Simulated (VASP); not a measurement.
# CaZrF4 (F-43m) in VASP: a series of runs

CaZrF4 is run at these levels: PBE; tasks: single point.

Program: VASP 6.6.1. These are calculated values, not measurements. Logs are shortened: lines on timing, memory, paths and dates and some standing lists are left out, and cuts for length are marked.

**1. The cell of the first run**

Symmetry: F-43m, No. 216, cubic system. The conventional cell has a = 6.690 Å, b = 6.690 Å, c = 6.690 Å, α = 90.00°, β = 90.00°, γ = 90.00°. Ca (site symmetry -43m) has 12 F at 2.77 Å and 4 Zr at 2.90 Å within 3.7 Å. Zr (site symmetry -43m) has 12 F at 2.77 Å and 4 Ca at 2.90 Å within 3.7 Å. Within 3.1 Å of F (site symmetry 3m) lie 6 F at 2.36 to 2.38 Å and 3 Zr at 2.77 Å and 3 Ca at 2.77 Å.

The cell was generated, and may not be a known phase.

**2. Single point, PBE, collinear spin**

Input file INCAR:

```
SYSTEM = CaZrF4
  PREC = Accurate
  ENCUT = 520
  EDIFF = 1E-6
  ISMEAR = 0
  SIGMA = 0.1
  LREAL = .FALSE.
  LASPH = .TRUE.
  NELM = 150
  ALGO = Normal
  ISIF = 2
  LWAVE = .FALSE.
  LCHARG = .TRUE.
  ISPIN = 2
  MAGMOM = 0 1 0 0 0 0
  LORBIT = 11
  LMAXMIX = 4
  GGA = PE
  LELF = .TRUE.
  LVHAR = .TRUE.
  NBANDS = 38
```

Input file KPOINTS:

```
Automatic mesh
0
G
  4 4 4
  0 0 0
```

Input file POSCAR:

```
CaZrF4
1.0
    0.0000000000      3.3448962850      3.3448962850
    3.3448962850      0.0000000000      3.3448962850
    3.3448962850      3.3448962850      0.0000000000
Ca Zr F
1 1 4
Direct
    0.5000000000      0.5000000000      0.5000000000
    0.7500000000      0.7500000000      0.7500000000
    0.6265745418      0.1244751527      0.1244751527
    0.1244751527      0.1244751527      0.6265745418
    0.1244751527      0.6265745418      0.1244751527
    0.1244751527      0.1244751527      0.1244751527
```

Potentials or basis: VASP PAW PBE potentials, release 64 (Ca_sv, Zr_sv, F).

On the command line:

```
> cat potpaw_PBE.64/Ca_sv/POTCAR potpaw_PBE.64/Zr_sv/POTCAR potpaw_PBE.64/F/POTCAR > POTCAR
> mpirun -np 1 vasp_std > vasp.out
```

OUTCAR:

```text
SYSTEM = CaZrF4
   PREC = Accurate
   ENCUT = 520
   EDIFF = 1E-6
   ISMEAR = 0
   LREAL = .FALSE.
   LASPH = .TRUE.
   NELM = 150
   ISIF = 2
   ISPIN = 2
   LORBIT = 11
   GGA = PE

 ion  position               nearest neighbor table
   1  0.500  0.500  0.500-   2 2.90   2 2.90   2 2.90   2 2.90
   2  0.750  0.750  0.750-   3 2.77   4 2.77   5 2.77   6 2.77   6 2.77   6 2.77   3 2.77   4 2.77
                             5 2.77   4 2.77   5 2.77   3 2.77   1 2.90   1 2.90   1 2.90   1 2.90
   3  0.627  0.124  0.124-   2 2.77   2 2.77   2 2.77
   4  0.124  0.124  0.627-   2 2.77   2 2.77   2 2.77
   5  0.124  0.627  0.124-   2 2.77   2 2.77   2 2.77
   6  0.124  0.124  0.124-   2 2.77   2 2.77   2 2.77

  LATTYP: Found a face centered cubic cell.
 ALAT       =     6.6897925700

  Lattice vectors:

 A1 = (   0.0000000000,   3.3448962850,   3.3448962850)
 A2 = (   3.3448962850,   0.0000000000,   3.3448962850)
 A3 = (   3.3448962850,   3.3448962850,   0.0000000000)

Analysis of symmetry for initial positions (statically):
=====================================================================
 Subroutine PRICEL returns:
 Original cell was already a primitive cell.

 Routine SETGRP: Setting up the symmetry group for a
 face centered cubic supercell.

 Subroutine GETGRP returns: Found 24 space group operations
 (whereof 24 operations were pure point group operations)
 out of a pool of 48 trial point group operations.

The static configuration has the point symmetry T_d .

Analysis of symmetry for dynamics (positions and initial velocities):
=====================================================================
 Subroutine PRICEL returns:
 Original cell was already a primitive cell.

 Routine SETGRP: Setting up the symmetry group for a
 face centered cubic supercell.

 Subroutine GETGRP returns: Found 24 space group operations
 (whereof 24 operations were pure point group operations)
 out of a pool of 48 trial point group operations.

The dynamic configuration has the point symmetry T_d .

Analysis of structural, dynamic, and magnetic symmetry:
=====================================================================
 Subroutine PRICEL returns:
 Original cell was already a primitive cell.

 Routine SETGRP: Setting up the symmetry group for a
 face centered cubic supercell.

 Subroutine GETGRP returns: Found 24 space group operations
 (whereof 24 operations were pure point group operations)
 out of a pool of 48 trial point group operations.

The overall configuration has the point symmetry T_d .

 Subroutine INISYM returns: Found 24 space group operations
 (whereof 24 operations are pure point group operations),
 and found     1 'primitive' translations

----------------------------------------------------------------------------------------

                                     Primitive cell

  volume of cell :      74.8476

  direct lattice vectors                    reciprocal lattice vectors
     0.000000000  3.344896285  3.344896285    -0.149481466  0.149481466  0.149481466
     3.344896285  0.000000000  3.344896285     0.149481466 -0.149481466  0.149481466
     3.344896285  3.344896285  0.000000000     0.149481466  0.149481466 -0.149481466

  length of vectors
     4.730397691  4.730397691  4.730397691     0.258909494  0.258909494  0.258909494

  position of ions in fractional coordinates (direct lattice)
     0.500000000  0.500000000  0.500000000
     0.750000000  0.750000000  0.750000000
     0.626574542  0.124475153  0.124475153
     0.124475153  0.124475153  0.626574542
     0.124475153  0.626574542  0.124475153
     0.124475153  0.124475153  0.124475153

  ion indices of the primitive-cell ions
   primitive index   ion index
                 1           1
                 2           2
                 3           3
                 4           4
                 5           5
                 6           6

----------------------------------------------------------------------------------------

[... 28 lines left out ...]
  0.500000  0.000000  0.000000      4.000000
  0.250000  0.250000  0.000000      6.000000
  0.500000  0.250000  0.000000     24.000000
 -0.250000  0.250000  0.000000     12.000000
  0.500000  0.500000  0.000000      3.000000
 -0.250000  0.500000  0.250000      6.000000
   k-points           NKPTS =      8   k-points in BZ     NKDIM =      8   number of bands    NBANDS=     38
   number of dos      NEDOS =    301   number of ions     NIONS =      6
   total plane-waves  NPLWV =  46656
   dimension x,y,z NGX =    36 NGY =   36 NGZ =   36
   dimension x,y,z NGXF=    72 NGYF=   72 NGZF=   72
   ions per type =               1   1   4
   NGX,Y,Z   is equivalent  to a cutoff of  12.65, 12.65, 12.65 a.u.
   NGXF,Y,Z  is equivalent  to a cutoff of  25.30, 25.30, 25.30 a.u.
 SYSTEM =  CaZrF4
   PREC   = accura    normal or accurate (medium, high low for compatibility)
   ISTART =      0    job   : 0-new  1-cont  2-samecut
   ICHARG =      2    charge: 1-file 2-atom 10-const
   ISPIN  =      2    spin polarized calculation?
   LNONCOLLINEAR =      F non collinear calculations
   LSORBIT =      F    spin-orbit coupling
   LASPH  =      T    aspherical Exc in radial PAW
   ENCUT  =  520.0 eV  38.22 Ry    6.18 a.u.   8.80  8.80  8.80*2*pi/ulx,y,z
   NELM   =    150;   NELMIN=  2; NELMDL= -5     # of ELM steps
   EDIFF  = 0.1E-05   stopping-criterion for ELM
   LREAL  =      F    real-space projection
   EDIFFG = 0.1E-04   stopping-criterion for IOM
   NSW    =      0    number of steps for IOM
   IBRION =     -1    ionic relax: 0-MD 1-quasi-New 2-CG
   NFREE  =      0    steps in history (QN), initial steepest desc. (CG)
   ISIF   =      2    stress and relaxation
   ISYM   =      2    0-nonsym 1-usesym 2-fastsym
   POTIM  = 0.5000    time-step for ionic-motion
   TEBEG  =    0.0;   TEEND  =   0.0 temperature during run
   PSTRESS=    0.0 pullay stress
   NELECT =      50.0000    total number of electrons
   NUPDOWN=      -1.0000    fix difference up-down
   EMIN   =  10.00;   EMAX   =-10.00  energy-range for DOS
   EFERMI =   0.00;   METHOD = LEGACY
   ISMEAR =     0;   SIGMA  =   0.10  broadening in eV -4-tet -1-fermi 0-gaus
   EFERMI_NEDOS =   21; number of points for ismear=-14 and -15
   IALGO  =     38    algorithm
   IMIX   =      4    mixing-type and parameters
     AMIX     =   0.40;   BMIX     =  1.00
     AMIX_MAG =   1.60;   BMIX_MAG =  1.00
  volume/ion in A,a.u.               =      12.47        84.18
  Fermi-wavevector in a.u.,A,eV,Ry     =   1.431107  2.704401 27.865656  2.048068
  Thomas-Fermi vector in A             =   2.550880
   LORBIT       =     11    0 simple, 1 ext, 2 COOP (PROOUT), +10 PAW based schemes
   GGA     = PE    functional components
   LHFCALC =     F    Hartree Fock is set to
   AEXX    =    0.0000 exact exchange contribution
   IVDW    =     0    specifies the selected vdW correction
   LEPSILON=     F    determine dielectric tensor
   LRPA    =     F    only Hartree local field effects (RPA)
 spin polarized calculation
 Gauss-broadening in eV      SIGMA  =   0.10
  energy-cutoff  :      520.00
  volume of cell :       74.85
 maximum number of plane-waves:      2044
   NGX = 17   NGY = 17   NGZ = 17

 number of electron      50.0000022 magnetization       2.0000819

 Free energy of the ion-electron system (eV)
  ---------------------------------------------------
  ext. energy  EPLUGINS =         0.00000000
  ---------------------------------------------------
  free energy    TOTEN  =       -26.90397765 eV

  energy without entropy =      -26.86482263  energy(sigma->0) =      -26.88440014

 E-fermi :   5.2888     XC(G=0): -10.8558

 val. band max:        5.2809248686   @ k =   0.0000   0.0000   0.0000
 cond. band min:       5.3226513052   @ k =   0.2500   0.0000   0.0000
 fundamental gap:      0.0417264365
 Fermi energy:         5.2887809204

 spin component 1

 k-point     1 :       0.0000    0.0000    0.0000
  band No.  band energies     occupation
      1     -45.3958      1.00000
      2     -36.1753      1.00000
      3     -23.4826      1.00000
      4     -23.4826      1.00000
      5     -23.4826      1.00000
      6     -17.9855      1.00000
[... 309 lines left out ...]
     36      12.0838      0.00000
     37      13.6306      0.00000
 Fermi energy:         5.2887809204

 spin component 2

 k-point     1 :       0.0000    0.0000    0.0000
  band No.  band energies     occupation
      1     -44.5521      1.00000
      2     -35.9700      1.00000
      3     -22.4829      1.00000
      4     -22.4829      1.00000
      5     -22.4829      1.00000
      6     -18.0085      1.00000
[... 309 lines left out ...]
     36      12.7573      0.00000
     37      14.2598      0.00000
 [bands above 37 left out]

------------------------ aborting loop because EDIFF is reached ----------------------------------------

  FORCE on cell =-STRESS in cart. coord.  units (eV):
  Direction    XX          YY          ZZ          XY          YZ          ZX
  --------------------------------------------------------------------------------------
  -------------------------------------------------------------------------------------
  Total        0.6898141      0.6898141      0.6898141      0.0000000     -0.0000000      0.0000000
  in kB       14.7660617     14.7660617     14.7660617      0.0000000     -0.0000000      0.0000000
  external PRESSURE =      14.7660617 kB  Pullay stress =       0.0000000 kB

 VOLUME and BASIS-vectors are now :
 -----------------------------------------------------------------------------
  energy-cutoff  :      520.00
  volume of cell :       74.85
      direct lattice vectors                 reciprocal lattice vectors
     0.000000000  3.344896285  3.344896285    -0.149481466  0.149481466  0.149481466
     3.344896285  0.000000000  3.344896285     0.149481466 -0.149481466  0.149481466
     3.344896285  3.344896285  0.000000000     0.149481466  0.149481466 -0.149481466

 POSITION                                       TOTAL-FORCE (eV/Angst)
 -----------------------------------------------------------------------------------
      3.34490      3.34490      3.34490         0.000000      0.000000      0.000000
      5.01734      5.01734      5.01734         0.000000      0.000000      0.000000
      0.83271      2.51218      2.51218         0.041226     -0.041226     -0.041226
      2.51218      2.51218      0.83271        -0.041226     -0.041226      0.041226
      2.51218      0.83271      2.51218        -0.041226      0.041226     -0.041226
      0.83271      0.83271      0.83271         0.041226      0.041226      0.041226
 -----------------------------------------------------------------------------------
    total drift:                                0.000001      0.000001      0.000002

  FREE ENERGIE OF THE ION-ELECTRON SYSTEM (eV)
  ---------------------------------------------------
  free  energy   TOTEN  =       -26.9039776489 eV

  energy  without entropy=      -26.8648226290  energy(sigma->0) =      -26.88440014

 total charge

# of ion       s       p       d       tot
------------------------------------------
    1        2.029   5.833   0.332   8.194
    2        2.068   5.915   1.624   9.607
    3        1.745   4.298   0.000   6.044
    4        1.745   4.298   0.000   6.044
    5        1.745   4.298   0.000   6.044
    6        1.745   4.298   0.000   6.044
--------------------------------------------------
tot         11.079  28.942   1.956  41.977

 magnetization (x)

# of ion       s       p       d       tot
------------------------------------------
    1        0.022   0.020   0.199   0.241
    2        0.017   0.016   1.276   1.309
    3        0.002  -0.018   0.000  -0.016
    4        0.002  -0.018   0.000  -0.016
    5        0.002  -0.018   0.000  -0.016
    6        0.002  -0.018   0.000  -0.016
--------------------------------------------------
tot          0.047  -0.034   1.475   1.488
```

Wall time 59 s (1 thread of Intel Xeon 8481C, shared host); peak memory 0.26 GiB.

Results:

```
Free energy                                           : -26.9040 eV
Pressure                                              : 1.5 GPa
Largest force                                         : 0.071 eV/Å
Band gap on the k mesh                                : zero (filled and empty bands overlap)
Net moment                                            : 2.00 μB per cell
Site moments                                          : Ca +0.24; Zr +1.31; F -0.02 μB
Valence electrons inside the program's atomic spheres : Ca 8.19; Zr 9.61; F 6.04
```

Forces on the atoms (eV/Å):
```
Ca   0.000  0.000  0.000
Zr   0.000  0.000  0.000
F    0.041 -0.041 -0.041
F   -0.041 -0.041  0.041
F   -0.041  0.041 -0.041
F    0.041  0.041  0.041
```

Levels at points of the mesh, in eV from the Fermi level:
Spin up:
| k point | band 24 | band 25 | band 26 | band 27 | band 28 | band 29 |
| --- | --- | --- | --- | --- | --- | --- |
| (0.00, 0.00, 0.00) | -1.21 | -0.09 | -0.09 | -0.09 | -0.01 | 1.73 |
| (0.50, 0.00, 0.00) | -1.35 | -0.57 | 0.28 | 0.28 | 1.18 | 1.18 |
| (0.50, 0.50, 0.00) | -1.46 | -0.32 | -0.32 | 0.10 | 0.39 | 1.71 |
Spin down:
| k point | band 21 | band 22 | band 23 | band 24 | band 25 | band 26 | band 27 | band 28 |
| --- | --- | --- | --- | --- | --- | --- | --- | --- |
| (0.00, 0.00, 0.00) | -2.53 | -1.21 | -1.21 | -1.21 | 0.97 | 1.37 | 1.37 | 1.37 |
| (0.50, 0.00, 0.00) | -3.01 | -2.51 | -1.35 | -1.35 | 0.90 | 1.66 | 1.66 | 1.85 |
| (0.50, 0.50, 0.00) | -3.57 | -3.57 | -1.47 | -1.47 | 1.10 | 1.16 | 1.16 | 1.43 |

Caveat: the k points lie up to 0.41 Å⁻¹ apart.

**3. Single point, PBE, collinear spin**

This run uses another cell than the first one, of 12.69 Å³/atom.

Input file INCAR:

```
SYSTEM = CaZrF4
PREC = Accurate
ENCUT = 520
EDIFF = 1E-6
ISMEAR = 0
SIGMA = 0.1
LREAL = .FALSE.
LASPH = .TRUE.
NELM = 150
ALGO = Normal
ISIF = 2
LWAVE = .FALSE.
LCHARG = .FALSE.
ISPIN = 2
MAGMOM = 0.27 1.29 0 0 0 0
LORBIT = 11
LMAXMIX = 4
GGA = PE
NBANDS = 38
```

Input file KPOINTS:

```
regular mesh
0
G
  10 10 10
  0 0 0
```

Input file POSCAR:

```
CaZrF4
1.0
    0.0000000000      3.3638065364      3.3638065364
    3.3638065364      0.0000000000      3.3638065364
    3.3638065364      3.3638065364      0.0000000000
Ca Zr F
1 1 4
Direct
    0.5000000000      0.5000000000      0.5000000000
    0.7500000000      0.7500000000      0.7500000000
    0.6257896621      0.1247367793      0.1247367793
    0.1247367793      0.1247367793      0.6257896621
    0.1247367793      0.6257896621      0.1247367793
    0.1247367793      0.1247367793      0.1247367793
```

Potentials or basis: VASP PAW PBE potentials, release 64 (Ca_sv, Zr_sv, F).

On the command line:

```
> cat potpaw_PBE.64/Ca_sv/POTCAR potpaw_PBE.64/Zr_sv/POTCAR potpaw_PBE.64/F/POTCAR > POTCAR
> mpirun -np 1 vasp_std > vasp.out
```

Wall time 4.2 min (1 thread of Intel Xeon 8481C, shared host); peak memory 0.38 GiB.

The run converged. Its results:

| Quantity | Value |
| --- | --- |
| Free energy | -26.9202 eV |
| Pressure | -0.1 GPa |
| Band gap on the k mesh | zero (filled and empty bands overlap) |
| Net moment | 2.00 μB per cell |
| Site moments | Ca +0.24; Zr +1.31; F -0.02 μB |
| Valence electrons inside the program's atomic spheres | Ca 8.19; Zr 9.60; F 6.04 |

Levels at points of the mesh, in eV from the Fermi level:
Spin up:
```csv
k point,band 23,band 24,band 25,band 26,band 27,band 28,band 29,band 30
"(0.00, 0.00, 0.00)",-1.19,-1.19,-0.10,-0.10,-0.10,-0.08,1.70,1.70
"(0.50, 0.00, 0.00)",-1.32,-1.32,-0.56,0.27,0.27,1.16,1.16,1.80
"(0.50, 0.50, 0.00)",-1.44,-1.44,-0.32,-0.32,0.09,0.39,1.68,2.46
```
Spin down:
```
           k point  band 20  band 21  band 22  band 23  band 24  band 25  band 26  band 27  band 28  band 29
(0.00, 0.00, 0.00)    -2.49    -2.49    -1.19    -1.19    -1.19     0.90     1.37     1.37     1.37     2.32
(0.50, 0.00, 0.00)    -3.81    -2.95    -2.47    -1.33    -1.33     0.91     1.65     1.65     1.83     1.83
(0.50, 0.50, 0.00)    -3.66    -3.51    -3.51    -1.45    -1.45     1.11     1.17     1.17     1.43     2.35
```

The gap in the log of VASP goes by the Fermi energy; the results here count the filled bands.